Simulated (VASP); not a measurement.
# ZnS (F-43m) in VASP: further runs

The runs below take ZnS through elastic constants, with PBEsol.

Program: VASP 6.6.1. These are calculated values, not measurements. Logs are shortened: lines on timing, memory, paths and dates and some standing lists are left out, and cuts for length are marked.

## 1. The cell of the first run

Symmetry: F-43m, No. 216, cubic system. Conventional cell: a = 5.057 Å, b = 5.057 Å, c = 5.057 Å, α = 90.00°, β = 90.00°, γ = 90.00°. Zn (site symmetry -43m) has 4 S at 2.19 Å within 2.9 Å. S (site symmetry -43m) has 4 Zn at 2.19 Å within 2.9 Å.

## 2. Elastic constants, PBEsol

Input file INCAR:

```
PREC     = Accurate       # precision mode
ENCUT    = 600            # plane-wave cutoff, eV
EDIFF    = 1E-8           # SCF threshold, eV
ISMEAR   = 0              # smearing method
SIGMA    = 0.01           # smearing width, eV
LREAL    = F              # projectors in reciprocal space
LASPH    = T              # aspherical terms in the spheres
NELM     = 60             # most SCF steps
ALGO     = Normal         # electronic algorithm
ISIF     = 3              # what is computed and relaxed
LWAVE    = F              # write WAVECAR
LCHARG   = F              # write CHGCAR
GGA      = PS             # functional
IBRION   = 6              # ionic algorithm
NFREE    = 2            
POTIM    = 0.015          # step
NSW      = 1              # ionic steps
```

Input file KPOINTS:

```
regular mesh
0
Gamma
  8 8 8
```

Input file POSCAR:

```
ZnS
1.0
    0.0000000000      2.5284617684      2.5284617684
    2.5284617684      0.0000000000      2.5284617684
    2.5284617684      2.5284617684      0.0000000000
Zn S
1 1
Direct
    0.7500000000      0.7500000000      0.7500000000
    0.0000000000      0.0000000000      0.0000000000
```

Potentials or basis: VASP PAW PBE potentials, release 64 (Zn, S).

On the command line:

```
cat potpaw_PBE.64/Zn/POTCAR potpaw_PBE.64/S/POTCAR > POTCAR
mpirun -np 1 vasp_std > vasp.out
```

OUTCAR:

```text
PREC = Accurate
   ENCUT = 600
   EDIFF = 1E-8
   ISMEAR = 0
   LREAL = F
   LASPH = T
   NELM = 60
   ISIF = 3
   GGA = PS
   IBRION = 6
   NFREE = 2
   POTIM = 0.015
   NSW = 1

 ion  position               nearest neighbor table
   1  0.750  0.750  0.750-   2 2.19   2 2.19   2 2.19   2 2.19
   2  0.000  0.000  0.000-   1 2.19   1 2.19   1 2.19   1 2.19

  LATTYP: Found a face centered cubic cell.
 ALAT       =     5.0569235368

  Lattice vectors:

 A1 = (   0.0000000000,   2.5284617684,   2.5284617684)
 A2 = (   2.5284617684,   0.0000000000,   2.5284617684)
 A3 = (   2.5284617684,   2.5284617684,   0.0000000000)

Analysis of symmetry for initial positions (statically):
=====================================================================
 Subroutine PRICEL returns:
 Original cell was already a primitive cell.

 Routine SETGRP: Setting up the symmetry group for a
 face centered cubic supercell.

 Subroutine GETGRP returns: Found 24 space group operations
 (whereof 24 operations were pure point group operations)
 out of a pool of 48 trial point group operations.

The static configuration has the point symmetry T_d .

Analysis of symmetry for dynamics (positions and initial velocities):
=====================================================================
 Subroutine PRICEL returns:
 Original cell was already a primitive cell.

 Routine SETGRP: Setting up the symmetry group for a
 face centered cubic supercell.

 Subroutine GETGRP returns: Found 24 space group operations
 (whereof 24 operations were pure point group operations)
 out of a pool of 48 trial point group operations.

The dynamic configuration has the point symmetry T_d .

 Subroutine INISYM returns: Found 24 space group operations
 (whereof 24 operations are pure point group operations),
 and found     1 'primitive' translations

----------------------------------------------------------------------------------------

                                     Primitive cell

  volume of cell :      32.3295

  direct lattice vectors                    reciprocal lattice vectors
     0.000000000  2.528461768  2.528461768    -0.197748689  0.197748689  0.197748689
     2.528461768  0.000000000  2.528461768     0.197748689 -0.197748689  0.197748689
     2.528461768  2.528461768  0.000000000     0.197748689  0.197748689 -0.197748689

  length of vectors
     3.575784925  3.575784925  3.575784925     0.342510777  0.342510777  0.342510777

  position of ions in fractional coordinates (direct lattice)
     0.750000000  0.750000000  0.750000000
     0.000000000  0.000000000  0.000000000

  ion indices of the primitive-cell ions
   primitive index   ion index
                 1           1
                 2           2

----------------------------------------------------------------------------------------

 KPOINTS: regular mesh

Automatic generation of k-mesh.
 Grid dimensions read from file:
 generate k-points for:    8    8    8

 Generating k-lattice:

  Cartesian coordinates                     Fractional coordinates (reciprocal lattice)
    -0.024718586  0.024718586  0.024718586     0.125000000  0.000000000  0.000000000
     0.024718586 -0.024718586  0.024718586     0.000000000  0.125000000  0.000000000
     0.024718586  0.024718586 -0.024718586     0.000000000  0.000000000  0.125000000

[... 112 lines left out ...]
  --------------------------------------------------------------------------------------
  -------------------------------------------------------------------------------------
  Total        4.1056386      4.1056386      4.1056386      0.0000000      0.0000000     -0.0000000
  in kB      203.4661316    203.4661316    203.4661316      0.0000000      0.0000000     -0.0000000
  external PRESSURE =     203.4661316 kB  Pullay stress =       0.0000000 kB
[... 89 lines left out ...]
  FREE ENERGIE OF THE ION-ELECTRON SYSTEM (eV)
  ---------------------------------------------------
  free  energy   TOTEN  =        -7.1864612118 eV

  energy  without entropy=       -7.1864612118  energy(sigma->0) =       -7.18646121

[... ionic steps 4 to 14 ...]

--------------------------------------- Ionic step       15  -------------------------------------------

 number of electron      17.9999998 magnetization

------------------------ aborting loop because EDIFF is reached ----------------------------------------
[... 67 lines left out ...]
--------------------------------------- Ionic step       17  -------------------------------------------

 number of electron      17.9999995 magnetization

 Free energy of the ion-electron system (eV)
  ---------------------------------------------------
  ext. energy  EPLUGINS =         0.00000000
  ---------------------------------------------------
  free energy    TOTEN  =        -7.25093415 eV

  energy without entropy =       -7.25093415  energy(sigma->0) =       -7.25093415

 E-fermi :   4.1980     XC(G=0): -10.8147

 val. band max:        4.1218559817   @ k =   0.0000   0.0000   0.0000
 cond. band min:       6.8314641383   @ k =   0.0000   0.5000   0.5000
 fundamental gap:      2.7096081567
 Fermi energy:         4.1979857768

 k-point     1 :       0.0000    0.0000    0.0000
  band No.  band energies     occupation
      1     -10.6599      2.00000
      2      -3.3240      2.00000
      3      -3.3069      2.00000
      4      -3.2893      2.00000
      5      -2.5461      2.00000
      6      -2.5459      2.00000
      7       4.1002      2.00000
      8       4.1121      2.00000
      9       4.1219      2.00000
     10       6.9952      0.00000
     11      10.1786      0.00000
     12      10.1843      0.00000
     13      10.1916      0.00000
[... 354 lines left out ...]
  band No.  band energies     occupation
      1      -9.0661      2.00000
      2      -3.1609      2.00000
      3      -3.0442      2.00000
      4      -2.7392      2.00000
      5      -2.5387      2.00000
      6      -2.2295      2.00000
      7      -1.9803      2.00000
      8       1.0003      2.00000
      9       2.0744      2.00000
     10       9.3989      0.00000
     11       9.6739      0.00000
     12      12.2558      0.00000
     13      13.5130      0.00000

 [... further k-points ...]

------------------------ aborting loop because EDIFF is reached ----------------------------------------

  FORCE on cell =-STRESS in cart. coord.  units (eV):
  Direction    XX          YY          ZZ          XY          YZ          ZX
  --------------------------------------------------------------------------------------
  -------------------------------------------------------------------------------------
  Total        4.1054237      4.1100328      4.1100328      0.0000000      0.2147319      0.0000000
  in kB      203.4554852    203.6839008    203.6839008      0.0000000     10.6416263      0.0000000
  external PRESSURE =     203.6077622 kB  Pullay stress =       0.0000000 kB
[... 17 lines left out ...]
  FREE ENERGIE OF THE ION-ELECTRON SYSTEM (eV)
  ---------------------------------------------------
  free  energy   TOTEN  =        -7.2509341456 eV

  energy  without entropy=       -7.2509341456  energy(sigma->0) =       -7.25093415

 INTERNAL STRAIN TENSORS FROM STRAINED CELLS
 ============================================

 INTERNAL STRAIN TENSOR FOR ION    1 for displacements in x,y,z  (eV/Angst):
          X           Y           Z          XY          YZ          ZX
  --------------------------------------------------------------------------------
  x    -0.00000     0.00000     0.00000     0.00000    14.31848     0.00000
  y    -0.00000     0.00000     0.00000     0.00000    -0.00000    14.31900
  z    -0.00000     0.00000    -0.00000    14.31763     0.00000     0.00000

 INTERNAL STRAIN TENSORS FROM DISPLACED ATOMS
 ============================================

 INTERNAL STRAIN TENSOR FOR ION    1 for displacements in x,y,z  (eV/Angst):
          X           Y           Z          XY          YZ          ZX
  --------------------------------------------------------------------------------
  x     0.00000     0.00000     0.00000     0.00000    14.31451     0.00000
  y     0.00000     0.00000     0.00000     0.00000     0.00000    14.31451
  z     0.00000     0.00000     0.00000    14.31451     0.00000     0.00000

 INTERNAL STRAIN TENSOR FOR ION    2 for displacements in x,y,z  (eV/Angst):
          X           Y           Z          XY          YZ          ZX
  --------------------------------------------------------------------------------
  x     0.00000     0.00000     0.00000     0.00000   -14.31561     0.00000
  y     0.00000     0.00000     0.00000     0.00000     0.00000   -14.31561
  z     0.00000     0.00000     0.00000   -14.31561     0.00000     0.00000

 Eigenvectors and eigenvalues of the dynamical matrix
 ----------------------------------------------------

   1 f  =   11.110262 THz    69.807835 2PiTHz  370.598447 cm-1    45.948331 meV
             X         Y         Z           dx          dy          dz
      3.792693  3.792693  3.792693     0.573467    0.000000    0.000000
      0.000000  0.000000  0.000000    -0.819229    0.000000    0.000000
[... 21 lines left out ...]
   6 f/i=    0.001966 THz     0.012353 2PiTHz    0.065581 cm-1     0.008131 meV
             X         Y         Z           dx          dy          dz
      3.792693  3.792693  3.792693    -0.010656   -0.213028    0.790975
      0.000000  0.000000  0.000000    -0.007459   -0.149121    0.553689

--------------------------------------------------------------------------------------------------------

 ELASTIC MODULI CONTR FROM IONIC RELAXATION (kBar)
 Direction    XX          YY          ZZ          XY          YZ          ZX
 --------------------------------------------------------------------------------
 XX          -0.0000     -0.0000     -0.0000     -0.0000     -0.0000      0.0000
 YY          -0.0000     -0.0000     -0.0000     -0.0000     -0.0000     -0.0000
 ZZ          -0.0000     -0.0000     -0.0000     -0.0000     -0.0000     -0.0000
 XY          -0.0000     -0.0000     -0.0000   -934.6712     -0.0000     -0.0000
 YZ          -0.0000     -0.0000     -0.0000     -0.0000   -934.6712     -0.0000
 ZX           0.0000     -0.0000     -0.0000     -0.0000     -0.0000   -934.6712
 --------------------------------------------------------------------------------

 TOTAL ELASTIC MODULI (kBar)
 Direction    XX          YY          ZZ          XY          YZ          ZX
 --------------------------------------------------------------------------------
 XX        1600.8654   1316.6833   1316.6833     -0.0000     -0.0000      0.0000
 YY        1316.6833   1600.8654   1316.6833      0.0000     -0.0000     -0.0000
 ZZ        1316.6833   1316.6833   1600.8654     -0.0000     -0.0000     -0.0000
 XY          -0.0000      0.0000     -0.0000    408.6939     -0.0000     -0.0000
 YZ          -0.0000     -0.0000     -0.0000     -0.0000    408.6939     -0.0000
 ZX           0.0000     -0.0000     -0.0000     -0.0000     -0.0000    408.6939
 --------------------------------------------------------------------------------
```

It took 7.1 min on 1 thread of Intel Xeon 6975P-C (Granite Rapids), shared host; peak memory 0.29 GiB.

What came out:

- Elastic constants C11, C12, C44: 180, 152, 41 GPa
- Voigt bulk modulus: 161 GPa
- Highest phonon frequency at Γ, LO-TO splitting left out: 371 cm⁻¹

Phonon frequencies in cm⁻¹ (negative: imaginary):
```csv
q point,frequencies
"(0.000, 0.000, 0.000)",0 0 0 371 371 371
```

Elastic tensor in Voigt notation (GPa, in the Cartesian axes of the cell as first typed):
```
180 152 152   0   0   0
152 180 152   0   0   0
152 152 180   0   0   0
  0   0   0  41   0   0
  0   0   0   0  41   0
  0   0   0   0   0  41
```

Clamped-ion elastic tensor (GPa):
```
180 152 152   0   0   0
152 180 152   0   0   0
152 152 180   0   0   0
  0   0   0 134   0   0
  0   0   0   0 134   0
  0   0   0   0   0 134
```

Note on the elastic constants: the cell is under a pressure of 20.3 GPa, the mean of the first three numbers on OUTCAR's first "in kB" line. With IBRION = 6, VASP's tables follow a convention in which the nine constants of the upper-left block (C11, C12, …, C33) lack the cell's pressure, while stability, moduli and sound speeds follow from the slopes of stress against strain, which include it. So 20.3 GPa was added to those nine, and the others, such as C44, are unchanged. That makes C11 180 GPa in place of 160, and the Voigt bulk modulus 161 GPa in place of 141. The table in the OUTCAR excerpt is as VASP printed it.

Caveat: the cell is under stress, which shifts elastic constants; the PAW data sets were made with another functional, which shifts forces and pressure a little.

(Continued in part 2 of 2.)
